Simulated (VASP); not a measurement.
# HfPd2N4 in VASP: notebook

Runs on HfPd2N4. Level: PBE. Tasks: single point.

All numbers are computed with VASP 6.6.1; they aren't measurements. Logs are shortened: lines on timing, memory, paths and dates and some standing lists are left out, and cuts for length are marked.

## Step 1: The cell of the first run

The structure is tetragonal, space group I422 (No. 97). Conventional cell: a = 5.452 Å, b = 5.452 Å, c = 5.243 Å, α = 90.00°, β = 90.00°, γ = 90.00°. Hf (site symmetry 422) has 8 N at 2.33 Å and 4 Pd at 2.73 Å within 3.1 Å. Within 3.1 Å of Pd (site symmetry 222) lie 8 N at 2.32 to 2.35 Å and 2 Pd at 2.62 Å and 2 Hf at 2.73 Å. Within 3.1 Å of N (site symmetry 2) lie 4 Pd at 2.32 to 2.35 Å and 2 Hf at 2.33 Å and 6 N at 2.62 to 2.73 Å.

The cell was generated, and may not be a known phase.

## Step 2: Single point, PBE

The input, INCAR:

```
  ALGO = Normal
  EDIFF = 1E-6
  ENCUT = 600
  GGA = PE
  GGA_COMPAT = F
  ISIF = 2
  ISMEAR = 0
  LASPH = T
  LCHARG = F
  LREAL = F
  LWAVE = F
  NBANDS = 34
  NELM = 120
  PREC = Accurate
  SIGMA = 0.15
```

The input, KPOINTS:

```
k-points
0
Gamma
  3 3 3
```

The input, POSCAR:

```
HfPd2N4
1.0
   -2.7260562781      2.7260562781      2.6212575620
    2.7260562781     -2.7260562781      2.6212575620
    2.7260562781      2.7260562781     -2.6212575620
Hf Pd N
1 2 4
Direct
    0.0000000000      0.0000000000      0.0000000000
    0.0000000000      0.5000000000      0.5000000000
    0.5000000000      0.0000000000      0.5000000000
    0.0024844454      0.9975155546      0.5000000000
    0.5024844454      0.0024844454      0.0049688907
    0.9975155546      0.4975155546      0.9950311093
    0.4975155546      0.5024844454      0.5000000000
```

Potentials or basis: VASP PAW PBE potentials, release 64 (Hf_pv, Pd, N).

Started as:

```sh
cat potpaw_PBE.64/Hf_pv/POTCAR potpaw_PBE.64/Pd/POTCAR potpaw_PBE.64/N/POTCAR > POTCAR
mpirun -np 1 vasp_std > vasp.out
```

OUTCAR:

```text
EDIFF = 1E-6
   ENCUT = 600
   GGA = PE
   ISIF = 2
   ISMEAR = 0
   LASPH = T
   LREAL = F
   NELM = 120
   PREC = Accurate

 ion  position               nearest neighbor table
   1  0.000  0.000  0.000-   5 2.33   6 2.33   7 2.33   4 2.33   4 2.33   7 2.33   6 2.33   5 2.33
                             2 2.73   2 2.73   3 2.73   3 2.73
   2  0.000  0.500  0.500-   4 2.32   7 2.32   5 2.32   6 2.32   6 2.35   5 2.35   4 2.35   7 2.35
                             3 2.62   3 2.62   1 2.73   1 2.73
   3  0.500  0.000  0.500-   4 2.32   7 2.32   6 2.32   5 2.32   5 2.35   6 2.35   4 2.35   7 2.35
                             2 2.62   2 2.62   1 2.73   1 2.73
   4  0.002  0.998  0.500-   2 2.32   3 2.32   1 2.33   1 2.33   2 2.35   3 2.35
   5  0.502  0.002  0.005-   2 2.32   3 2.32   1 2.33   1 2.33   3 2.35   2 2.35
   6  0.998  0.498  0.995-   3 2.32   2 2.32   1 2.33   1 2.33   2 2.35   3 2.35
   7  0.498  0.502  0.500-   2 2.32   3 2.32   1 2.33   1 2.33   3 2.35   2 2.35

  LATTYP: Found a body centered tetragonal cell.
 ALAT       =     5.4521125562
 C/A-ratio  =     0.9615566572

  Lattice vectors:

 A1 = (  -2.7260562781,   2.7260562781,   2.6212575620)
 A2 = (   2.7260562781,  -2.7260562781,   2.6212575620)
 A3 = (   2.7260562781,   2.7260562781,  -2.6212575620)

Analysis of symmetry for initial positions (statically):
=====================================================================
 Subroutine PRICEL returns:
 Original cell was already a primitive cell.

 Routine SETGRP: Setting up the symmetry group for a
 body centered tetragonal supercell.

 Subroutine GETGRP returns: Found  8 space group operations
 (whereof  8 operations were pure point group operations)
 out of a pool of 16 trial point group operations.

The static configuration has the point symmetry D_4 .

Analysis of symmetry for dynamics (positions and initial velocities):
=====================================================================
 Subroutine PRICEL returns:
 Original cell was already a primitive cell.

 Routine SETGRP: Setting up the symmetry group for a
 body centered tetragonal supercell.

 Subroutine GETGRP returns: Found  8 space group operations
 (whereof  8 operations were pure point group operations)
 out of a pool of 16 trial point group operations.

The dynamic configuration has the point symmetry D_4 .

 Subroutine INISYM returns: Found  8 space group operations
 (whereof  8 operations are pure point group operations),
 and found     1 'primitive' translations

----------------------------------------------------------------------------------------

                                     Primitive cell

  volume of cell :      77.9183

  direct lattice vectors                    reciprocal lattice vectors
    -2.726056278  2.726056278  2.621257562     0.000000000  0.183415142  0.190748138
     2.726056278 -2.726056278  2.621257562     0.183415142  0.000000000  0.190748138
     2.726056278  2.726056278 -2.621257562     0.183415142  0.183415142  0.000000000

  length of vectors
     4.661947755  4.661947755  4.661947755     0.264624199  0.264624199  0.259388182

  position of ions in fractional coordinates (direct lattice)
     0.000000000  0.000000000  0.000000000
     0.000000000  0.500000000  0.500000000
     0.500000000  0.000000000  0.500000000
     0.002484445  0.997515555  0.500000000
     0.502484445  0.002484445  0.004968891
     0.997515555  0.497515555  0.995031109
     0.497515555  0.502484445  0.500000000

  ion indices of the primitive-cell ions
   primitive index   ion index
                 1           1
                 2           2
                 3           3
                 4           4
                 5           5
                 6           6
                 7           7

----------------------------------------------------------------------------------------

 KPOINTS: k-points

Automatic generation of k-mesh.
 Grid dimensions read from file:
 generate k-points for:    3    3    3

 Generating k-lattice:

  Cartesian coordinates                     Fractional coordinates (reciprocal lattice)
     0.000000000  0.061138381  0.063582713     0.333333333  0.000000000  0.000000000
     0.061138381  0.000000000  0.063582713     0.000000000  0.333333333  0.000000000
     0.061138381  0.061138381  0.000000000     0.000000000  0.000000000  0.333333333

  Length of vectors
     0.088208066  0.088208066  0.086462727

  Shift w.r.t. Gamma in fractional coordinates (k-lattice)
     0.000000000  0.000000000  0.000000000

 Subroutine IBZKPT returns following result:
 ===========================================

 Found      6 irreducible k-points:

 Following reciprocal coordinates:
            Coordinates               Weight
  0.000000  0.000000  0.000000      1.000000
  0.333333  0.000000 -0.000000      8.000000
  0.333333  0.333333 -0.000000      8.000000
 -0.333333  0.333333  0.000000      4.000000
 -0.333333  0.333333  0.333333      4.000000
 -0.333333 -0.333333  0.333333      2.000000
   k-points           NKPTS =      6   k-points in BZ     NKDIM =      6   number of bands    NBANDS=     34
   number of dos      NEDOS =    301   number of ions     NIONS =      7
   total plane-waves  NPLWV =  64000
   dimension x,y,z NGX =    40 NGY =   40 NGZ =   40
   dimension x,y,z NGXF=    80 NGYF=   80 NGZF=   80
   ions per type =               1   2   4
   NGX,Y,Z   is equivalent  to a cutoff of  14.26, 14.26, 14.26 a.u.
   NGXF,Y,Z  is equivalent  to a cutoff of  28.53, 28.53, 28.53 a.u.
 SYSTEM =  unknown system
   PREC   = accura    normal or accurate (medium, high low for compatibility)
   ISTART =      0    job   : 0-new  1-cont  2-samecut
   ICHARG =      2    charge: 1-file 2-atom 10-const
   ISPIN  =      1    spin polarized calculation?
   LNONCOLLINEAR =      F non collinear calculations
   LSORBIT =      F    spin-orbit coupling
   LASPH  =      T    aspherical Exc in radial PAW
   ENCUT  =  600.0 eV  44.10 Ry    6.64 a.u.   9.31  9.31  9.31*2*pi/ulx,y,z
   NELM   =    120;   NELMIN=  2; NELMDL= -5     # of ELM steps
   EDIFF  = 0.1E-05   stopping-criterion for ELM
   LREAL  =      F    real-space projection
   EDIFFG = 0.1E-04   stopping-criterion for IOM
   NSW    =      0    number of steps for IOM
   IBRION =     -1    ionic relax: 0-MD 1-quasi-New 2-CG
   NFREE  =      0    steps in history (QN), initial steepest desc. (CG)
   ISIF   =      2    stress and relaxation
   ISYM   =      2    0-nonsym 1-usesym 2-fastsym
   POTIM  = 0.5000    time-step for ionic-motion
   TEBEG  =    0.0;   TEEND  =   0.0 temperature during run
   PSTRESS=    0.0 pullay stress
   NELECT =      50.0000    total number of electrons
   NUPDOWN=      -1.0000    fix difference up-down
   EMIN   =  10.00;   EMAX   =-10.00  energy-range for DOS
   EFERMI =   0.00;   METHOD = LEGACY
   ISMEAR =     0;   SIGMA  =   0.15  broadening in eV -4-tet -1-fermi 0-gaus
   EFERMI_NEDOS =   21; number of points for ismear=-14 and -15
   IALGO  =     38    algorithm
   IMIX   =      4    mixing-type and parameters
     AMIX     =   0.40;   BMIX     =  1.00
     AMIX_MAG =   1.60;   BMIX_MAG =  1.00
  volume/ion in A,a.u.               =      11.13        75.12
  Fermi-wavevector in a.u.,A,eV,Ry     =   1.412055  2.668398 27.128661  1.993900
  Thomas-Fermi vector in A             =   2.533843
   LORBIT       =      0    0 simple, 1 ext, 2 COOP (PROOUT), +10 PAW based schemes
   GGA     = PE    functional components
   LHFCALC =     F    Hartree Fock is set to
   AEXX    =    0.0000 exact exchange contribution
   IVDW    =     0    specifies the selected vdW correction
   LEPSILON=     F    determine dielectric tensor
   LRPA    =     F    only Hartree local field effects (RPA)
 non-spin polarized calculation
 Gauss-broadening in eV      SIGMA  =   0.15
  energy-cutoff  :      600.00
  volume of cell :       77.92
 maximum number of plane-waves:      2611
 NGX is ok and might be reduce to    40
   NGX = 19   NGY = 19   NGZ = 19

 number of electron      49.9999998 magnetization

 Free energy of the ion-electron system (eV)
  ---------------------------------------------------
  ext. energy  EPLUGINS =         0.00000000
  ---------------------------------------------------
  free energy    TOTEN  =       -48.89340469 eV

  energy without entropy =      -48.86599766  energy(sigma->0) =      -48.87970117

 E-fermi :   7.0323     XC(G=0): -12.4286

 val. band max:        7.0037267866   @ k =  -0.3333   0.3333   0.0000
 cond. band min:       7.1488145821   @ k =   0.0000   0.0000   0.0000
 fundamental gap:      0.1450877955
 Fermi energy:         7.0323107427

 k-point     1 :       0.0000    0.0000    0.0000
  band No.  band energies     occupation
      1     -23.3571      2.00000
      2     -23.3571      2.00000
      3     -23.1846      2.00000
      4      -8.8142      2.00000
      5      -6.7753      2.00000
      6      -6.4980      2.00000
[... 26 lines left out ...]
     33      12.1252      0.00000
     34      12.2564      0.00000

 k-point     2 :       0.3333    0.0000   -0.0000
  band No.  band energies     occupation
      1     -23.3802      2.00000
      2     -23.3666      2.00000
      3     -23.1938      2.00000
      4      -8.0336      2.00000
      5      -6.7127      2.00000
      6      -6.5917      2.00000
[... 26 lines left out ...]
     33      12.9185      0.00000
     34      14.3406      0.00000

 k-point     3 :       0.3333    0.3333   -0.0000
  band No.  band energies     occupation
      1     -23.3902      2.00000
      2     -23.3793      2.00000
      3     -23.1986      2.00000
      4      -7.1631      2.00000
      5      -6.9958      2.00000
      6      -6.8033      2.00000
[... 26 lines left out ...]
     33      14.8823      0.00000
     34      14.9339      0.00000

 k-point     4 :      -0.3333    0.3333    0.0000
  band No.  band energies     occupation
      1     -23.3915      2.00000
      2     -23.3690      2.00000
      3     -23.1938      2.00000
      4      -8.0426      2.00000
      5      -6.9231      2.00000
      6      -6.2725      2.00000
[... 26 lines left out ...]
     33      12.6175      0.00000
     34      14.4229      0.00000

 k-point     5 :      -0.3333    0.3333    0.3333
  band No.  band energies     occupation
      1     -23.3890      2.00000
      2     -23.3759      2.00000
      3     -23.2017      2.00000
      4      -7.3997      2.00000
      5      -6.7576      2.00000
      6      -6.5056      2.00000
[... 26 lines left out ...]
     33      14.7628      0.00000
     34      15.3515      0.00000

 k-point     6 :      -0.3333   -0.3333    0.3333
  band No.  band energies     occupation
      1     -23.3756      2.00000
      2     -23.3754      2.00000
      3     -23.2024      2.00000
      4      -7.2674      2.00000
      5      -6.7019      2.00000
      6      -6.6907      2.00000
[... 26 lines left out ...]
     33      14.6363      0.00000
     34      14.6621      0.00000

------------------------ aborting loop because EDIFF is reached ----------------------------------------

  FORCE on cell =-STRESS in cart. coord.  units (eV):
  Direction    XX          YY          ZZ          XY          YZ          ZX
  --------------------------------------------------------------------------------------
  -------------------------------------------------------------------------------------
  Total       -0.7910845     -0.7910845     -0.6076898      0.0000000     -0.0000000      0.0000000
  in kB      -16.2664997    -16.2664997    -12.4954875      0.0000000     -0.0000000      0.0000000
  external PRESSURE =     -15.0094956 kB  Pullay stress =       0.0000000 kB

 VOLUME and BASIS-vectors are now :
 -----------------------------------------------------------------------------
  energy-cutoff  :      600.00
  volume of cell :       77.92
      direct lattice vectors                 reciprocal lattice vectors
    -2.726056278  2.726056278  2.621257562     0.000000000  0.183415142  0.190748138
     2.726056278 -2.726056278  2.621257562     0.183415142  0.000000000  0.190748138
     2.726056278  2.726056278 -2.621257562     0.183415142  0.183415142  0.000000000

 POSITION                                       TOTAL-FORCE (eV/Angst)
 -----------------------------------------------------------------------------------
      0.00000      0.00000      0.00000         0.000000     -0.000000     -0.000000
      2.72606      0.00000      0.00000         0.000000     -0.000000     -0.000000
      0.00000      2.72606      0.00000         0.000000     -0.000000     -0.000000
      4.07554     -1.34948      1.31063         0.005179     -0.005179      0.000000
     -1.34948      1.37657      1.31063        -0.005179     -0.005179      0.000000
      1.34948      4.07554      1.31063         0.005179      0.005179     -0.000000
      1.37657      1.34948      1.31063        -0.005179      0.005179     -0.000000
 -----------------------------------------------------------------------------------
    total drift:                               -0.000000      0.000000     -0.000000

  FREE ENERGIE OF THE ION-ELECTRON SYSTEM (eV)
  ---------------------------------------------------
  free  energy   TOTEN  =       -48.8934046888 eV

  energy  without entropy=      -48.8659976608  energy(sigma->0) =      -48.87970117
```

Run time: 62 s. Hardware: 1 thread of Intel Xeon 8259CL, shared host; peak memory 0.24 GiB.

What came out:

```
Free energy            : -48.8934 eV
Pressure               : -1.5 GPa
Largest force          : 0.007 eV/Å
Band gap on the k mesh : zero (bands 25 and 26 overlap by 2.07 eV)
```

Forces on the atoms (eV/Å):
```
Hf   0.000  0.000  0.000
Pd   0.000  0.000  0.000
Pd   0.000  0.000  0.000
N    0.005 -0.005  0.000
N   -0.005 -0.005  0.000
N    0.005  0.005  0.000
N   -0.005  0.005  0.000
```

Levels at points of the mesh, in eV from the Fermi level:
| k point | band 23 | band 24 | band 25 | band 26 | band 27 | band 28 |
| --- | --- | --- | --- | --- | --- | --- |
| (0.00, 0.00, 0.00) | -1.69 | -0.47 | -0.47 | -0.07 | 0.12 | 0.14 |

Caveat: the k points lie up to 0.55 Å⁻¹ apart, too coarse for converged energies and pressures of a metal; spin-orbit coupling is left out, which moves the levels of the heavy elements.

## Step 3: Single point, PBE

This run uses another cell than the first one, of 11.15 Å³/atom.

The input, INCAR:

```
PREC = Accurate
ENCUT = 600
EDIFF = 1E-6
ISMEAR = 0
SIGMA = 0.15
LREAL = F
LASPH = T
NELM = 120
ALGO = Normal
ISIF = 2
LWAVE = F
LCHARG = F
GGA = PE
NBANDS = 34
GGA_COMPAT = F
```

The input, KPOINTS:

```
regular mesh
0
Gamma
  3 3 3
```

The input, POSCAR:

```
HfPd2N4
1.0
   -2.7285650840      2.7285650840      2.6219585959
    2.7285650840     -2.7285650840      2.6219585959
    2.7285650840      2.7285650840     -2.6219585959
Hf Pd N
1 2 4
Direct
    0.5000000000      0.5000000000      0.0000000000
    0.0000000000      0.5000000000      0.5000000000
    0.5000000000      0.0000000000      0.5000000000
    0.5031603883      0.0031603883      0.0063207767
    0.4968396117      0.5031603883      0.5000000000
    0.0031603883      0.9968396117      0.5000000000
    0.9968396117      0.4968396117      0.9936792233
```

Potentials or basis: VASP PAW PBE potentials, release 64 (Hf_pv, Pd, N).

Started as:

```sh
cat potpaw_PBE.64/Hf_pv/POTCAR potpaw_PBE.64/Pd/POTCAR potpaw_PBE.64/N/POTCAR > POTCAR
mpirun -np 1 vasp_std > vasp.out
```

OUTCAR:

```text
PREC = Accurate
   ENCUT = 600
   EDIFF = 1E-6
   ISMEAR = 0
   LREAL = F
   LASPH = T
   NELM = 120
   ISIF = 2
   GGA = PE

 ion  position               nearest neighbor table
   1  0.500  0.500  0.000-   4 2.33   7 2.33   5 2.33   5 2.33   6 2.33   6 2.33   7 2.33   4 2.33
                             3 2.73   2 2.73   3 2.73   2 2.73
   2  0.000  0.500  0.500-   7 2.31   4 2.31   6 2.31   5 2.31   6 2.35   5 2.35   4 2.35   7 2.35
                             3 2.62   3 2.62   1 2.73   1 2.73
   3  0.500  0.000  0.500-   4 2.31   7 2.31   6 2.31   5 2.31   6 2.35   5 2.35   7 2.35   4 2.35
                             2 2.62   2 2.62   1 2.73   1 2.73
   4  0.503  0.003  0.006-   3 2.31   2 2.31   1 2.33   1 2.33   2 2.35   3 2.35
   5  0.497  0.503  0.500-   2 2.31   3 2.31   1 2.33   1 2.33   2 2.35   3 2.35
   6  0.003  0.997  0.500-   2 2.31   3 2.31   1 2.33   1 2.33   3 2.35   2 2.35
   7  0.997  0.497  0.994-   2 2.31   3 2.31   1 2.33   1 2.33   3 2.35   2 2.35

  LATTYP: Found a body centered tetragonal cell.
 ALAT       =     5.4571301680
 C/A-ratio  =     0.9609294685

  Lattice vectors:

 A1 = (  -2.7285650840,   2.7285650840,   2.6219585959)
 A2 = (   2.7285650840,  -2.7285650840,   2.6219585959)
 A3 = (   2.7285650840,   2.7285650840,  -2.6219585959)
[... 175 lines left out ...]
  band No.  band energies     occupation
      1     -23.3903      2.00000
      2     -23.3903      2.00000
      3     -23.2196      2.00000
      4      -8.8248      2.00000
      5      -6.7930      2.00000
      6      -6.5127      2.00000
[... 211 lines left out ...]
     33      14.5910      0.00000
     34      14.6343      0.00000

------------------------ aborting loop because EDIFF is reached ----------------------------------------

  FORCE on cell =-STRESS in cart. coord.  units (eV):
  Direction    XX          YY          ZZ          XY          YZ          ZX
  --------------------------------------------------------------------------------------
  -------------------------------------------------------------------------------------
  Total       -1.0191627     -1.0191627     -0.7794996      0.0000000      0.0000000      0.0000000
  in kB      -20.9121954    -20.9121954    -15.9945505      0.0000000      0.0000000      0.0000000
  external PRESSURE =     -19.2729805 kB  Pullay stress =       0.0000000 kB

 VOLUME and BASIS-vectors are now :
 -----------------------------------------------------------------------------
  energy-cutoff  :      600.00
  volume of cell :       78.08
      direct lattice vectors                 reciprocal lattice vectors
    -2.728565084  2.728565084  2.621958596     0.000000000  0.183246499  0.190697138
     2.728565084 -2.728565084  2.621958596     0.183246499  0.000000000  0.190697138
     2.728565084  2.728565084 -2.621958596     0.183246499  0.183246499  0.000000000

 POSITION                                       TOTAL-FORCE (eV/Angst)
 -----------------------------------------------------------------------------------
      0.00000      0.00000      2.62196        -0.000000      0.000000     -0.000000
      2.72857      0.00000      0.00000        -0.000000      0.000000     -0.000000
      0.00000      2.72857      0.00000        -0.000000      0.000000     -0.000000
     -1.34704      1.38153      1.31098        -0.005947     -0.005947     -0.000000
      1.38153      1.34704      1.31098        -0.005947      0.005947     -0.000000
      4.07560     -1.34704      1.31098         0.005947     -0.005947     -0.000000
      1.34704      4.07560      1.31098         0.005947      0.005947      0.000000
 -----------------------------------------------------------------------------------
    total drift:                               -0.000000      0.000000      0.000000

  FREE ENERGIE OF THE ION-ELECTRON SYSTEM (eV)
  ---------------------------------------------------
  free  energy   TOTEN  =       -48.8914880551 eV

  energy  without entropy=      -48.8638798953  energy(sigma->0) =      -48.87768398
```

Wall time 61 s (1 thread of Intel Xeon 8259CL, shared host); peak memory 0.24 GiB.

What came out:

```yaml
Free_energy: -48.8915 eV
Pressure: -1.9 GPa
Largest_force: 0.008 eV/Å
Band_gap_on_the_k_mesh: zero (bands 25 and 26 overlap by 2.06 eV)
```

Forces on the atoms (eV/Å):
```
Hf   0.000  0.000  0.000
Pd   0.000  0.000  0.000
Pd   0.000  0.000  0.000
N   -0.006 -0.006  0.000
N   -0.006  0.006  0.000
N    0.006 -0.006  0.000
N    0.006  0.006  0.000
```

Caveat: the k points lie up to 0.55 Å⁻¹ apart, too coarse for converged energies and pressures of a metal; spin-orbit coupling is left out, which moves the levels of the heavy elements.

[end of part 1 of 2]

The gap in the log of VASP goes by the Fermi energy; the results here count the filled bands.